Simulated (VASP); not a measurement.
# SiNi (Pmmn) in VASP: further runs, part 3 of 3

VASP 6.6.1. The steps go on from the part before.

## Step 6: Electric field gradients, PBE, collinear spin, ferromagnetic start (equal xx and yy strain of -1 %)

The input, INCAR:

```
PREC     = Accurate       # precision mode
ENCUT    = 520            # plane-wave cutoff, eV
EDIFF    = 1E-8           # SCF threshold, eV
ISMEAR   = -1             # smearing method
SIGMA    = 0.05           # smearing width, eV
LREAL    = False          # projectors in reciprocal space
LASPH    = True           # aspherical terms in the spheres
NELM     = 150            # most SCF steps
ALGO     = Normal         # electronic algorithm
ISIF     = 2              # what is computed and relaxed
LWAVE    = False          # write WAVECAR
LCHARG   = False          # write CHGCAR
ISPIN    = 2              # spin polarisation
MAGMOM   = 0 0 1.5 1.5    # initial moments
LORBIT   = 11             # projections on sites
LMAXMIX  = 4              # l up to which the mixer works
GGA      = PE             # functional
LEFG     = True         
NBANDS   = 26             # bands
```

The input, KPOINTS:

```
regular mesh
0
Gamma
  11 10 7
```

The input, POSCAR:

```
SiNi
1.0
    2.9963538000      0.0000000000      0.0000000000
    0.0000000000      3.2407650000      0.0000000000
    0.0000000000      0.0000000000      4.6977600000
Si Ni
2 2
Direct
    0.5000000000      0.5000000000      0.8423000000
    0.0000000000      0.0000000000      0.1577000000
    0.5000000000      0.5000000000      0.3442200000
    0.0000000000      0.0000000000      0.6557800000
```

Potentials or basis: VASP PAW PBE potentials, release 64 (Si, Ni).

Started as:

```sh
$ cat potpaw_PBE.64/Si/POTCAR potpaw_PBE.64/Ni/POTCAR > POTCAR
$ mpirun -np 1 vasp_std > vasp.out
```

OUTCAR:

```text
PREC = Accurate
   ENCUT = 520
   EDIFF = 1E-8
   ISMEAR = -1
   LREAL = False
   LASPH = True
   NELM = 150
   ISIF = 2
   ISPIN = 2
   LORBIT = 11
   GGA = PE

 ion  position               nearest neighbor table
   1  0.500  0.500  0.842-   3 2.34   3 2.36   4 2.37   4 2.37   4 2.37   4 2.37   2 2.66   2 2.66
                             2 2.66   2 2.66
   2  0.000  0.000  0.158-   4 2.34   4 2.36   3 2.37   3 2.37   3 2.37   3 2.37   1 2.66   1 2.66
                             1 2.66   1 2.66
   3  0.500  0.500  0.344-   1 2.34   1 2.36   2 2.37   2 2.37   2 2.37   2 2.37   4 2.65   4 2.65
                             4 2.65   4 2.65
   4  0.000  0.000  0.656-   2 2.34   2 2.36   1 2.37   1 2.37   1 2.37   1 2.37   3 2.65   3 2.65
                             3 2.65   3 2.65

  LATTYP: Found a simple orthorhombic cell.
 ALAT       =     2.9963538000
 B/A-ratio  =     1.0815695396
 C/A-ratio  =     1.5678255352

  Lattice vectors:

 A1 = (   2.9963538000,   0.0000000000,   0.0000000000)
 A2 = (   0.0000000000,   3.2407650000,   0.0000000000)
 A3 = (   0.0000000000,   0.0000000000,   4.6977600000)

Analysis of symmetry for initial positions (statically):
=====================================================================
 Subroutine PRICEL returns:
 Original cell was already a primitive cell.

 Routine SETGRP: Setting up the symmetry group for a
 simple orthorhombic supercell.

 Subroutine GETGRP returns: Found  8 space group operations
 (whereof  4 operations were pure point group operations)
 out of a pool of  8 trial point group operations.

The static configuration has the point symmetry C_2v.
[... 1602 lines left out ...]
 -----------------------------------------------------------------------------
  energy-cutoff  :      520.00
  volume of cell :       45.62
      direct lattice vectors                 reciprocal lattice vectors
     2.996353800  0.000000000  0.000000000     0.333738960  0.000000000  0.000000000
     0.000000000  3.240765000  0.000000000     0.000000000  0.308569119  0.000000000
     0.000000000  0.000000000  4.697760000     0.000000000  0.000000000  0.212867409

 POSITION                                       TOTAL-FORCE (eV/Angst)
 -----------------------------------------------------------------------------------
      1.49818      1.62038      3.95692         0.000000      0.000000      0.131634
      0.00000      0.00000      0.74084         0.000000      0.000000     -0.131634
      1.49818      1.62038      1.61706         0.000000      0.000000     -0.105183
      0.00000      0.00000      3.08070         0.000000      0.000000      0.105183
 -----------------------------------------------------------------------------------
    total drift:                                0.000000      0.000000     -0.000000

  FREE ENERGIE OF THE ION-ELECTRON SYSTEM (eV)
  ---------------------------------------------------
  free  energy   TOTEN  =       -23.5906367639 eV

  energy  without entropy=      -23.5799674561  energy(sigma->0) =      -23.58530211

 Electric field gradients (V/A^2)
---------------------------------------------------------------------
 ion       V_xx      V_yy      V_zz      V_xy      V_xz      V_yz
---------------------------------------------------------------------
   1      24.077     7.756   -31.833     0.000     0.000     0.000
   2      24.077     7.756   -31.833     0.000    -0.000    -0.000
   3       6.215     8.225   -14.440    -0.000    -0.000    -0.000
   4       6.215     8.225   -14.440     0.000    -0.000    -0.000
---------------------------------------------------------------------

 Electric field gradients after diagonalization (V/A^2)
 (convention: |V_zz| > |V_xx| > |V_yy|)
----------------------------------------------------------------------
 ion       V_xx      V_yy      V_zz     asymmetry (V_yy - V_xx)/ V_zz
----------------------------------------------------------------------
   1      24.077     7.756   -31.833       0.513
   2      24.077     7.756   -31.833       0.513
   3       8.225     6.215   -14.440       0.139
   4       8.225     6.215   -14.440       0.139
----------------------------------------------------------------------

           NMR quadrupolar parameters

 Cq : quadrupolar parameter    Cq=e*Q*V_zz/h
 eta: asymmetry parameters     (V_yy - V_xx)/ V_zz
 Q  : nuclear electric quadrupole moment in mb (millibarn)
----------------------------------------------------------------------
 ion       Cq(MHz)       eta       Q (mb)
----------------------------------------------------------------------
   1      -0.077       0.513       1.000
   2      -0.077       0.513       1.000
   3      -0.035       0.139       1.000
   4      -0.035       0.139       1.000
----------------------------------------------------------------------

 total charge

# of ion       s       p       d       tot
------------------------------------------
    1        0.749   0.864   0.000   1.612
    2        0.749   0.864   0.000   1.612
    3        0.480   0.617   8.471   9.569
    4        0.480   0.617   8.471   9.569
--------------------------------------------------
tot          2.458   2.962  16.942  22.362

 magnetization (x)

# of ion       s       p       d       tot
------------------------------------------
    1       -0.000  -0.000   0.000  -0.000
    2       -0.000  -0.000   0.000  -0.000
    3       -0.000  -0.000  -0.000  -0.000
    4       -0.000  -0.000  -0.000  -0.000
--------------------------------------------------
tot         -0.000  -0.000  -0.000  -0.000
```

stdout:

```text
POSCAR found type information on POSCAR SiNi
 POSCAR found :  2 types and       4 ions
 scaLAPACK will be used
 LDA part: xc-table for (Slater+PW92), standard interpolation
 POSCAR, INCAR and KPOINTS ok, starting setup
 FFT: planning ... GRIDC
 FFT: planning ... GRID_SOFT
 FFT: planning ... GRID
 WAVECAR not read
 entering main loop
ion   1

ion   2

ion   3

ion   4
```

Run time: 3.2 min. Hardware: 1 thread of AMD EPYC 9R45 (Zen 5), shared host; peak memory 0.32 GiB.

Results:

```yaml
Free_energy: -23.5906 eV
Pressure: 4.7 GPa
Largest_force: 0.132 eV/Å
Band_gap_on_the_k_mesh: zero (filled and empty bands overlap)
Net_moment: 0.00 μB per cell
Largest_electric_field_gradient_by_atom: Si -31.8; Ni -14.4 V/Å²
Valence_electrons_inside_the_program's_atomic_spheres: Si 1.61; Ni 9.57
```

Forces in eV/Å, atoms in the order of the input:
```
Si   0.000  0.000  0.132
Si   0.000  0.000 -0.132
Ni   0.000  0.000 -0.105
Ni   0.000  0.000  0.105
```

Electric field gradients, principal values (V/Å²):
```csv
atom,least,middle,greatest (by size)
1 Si,7.756,24.077,-31.833
2 Si,7.756,24.077,-31.833
3 Ni,6.215,8.225,-14.440
4 Ni,6.215,8.225,-14.440
```

Caveat: the cell differs from its parent crystal (equal xx and yy strain of -1 %); the cell stands under pressure; the moments typed at the start vanished in this run; without QUAD_EFG the Cq values of the log hold for a quadrupole moment of 1 mb, not for the nuclei.
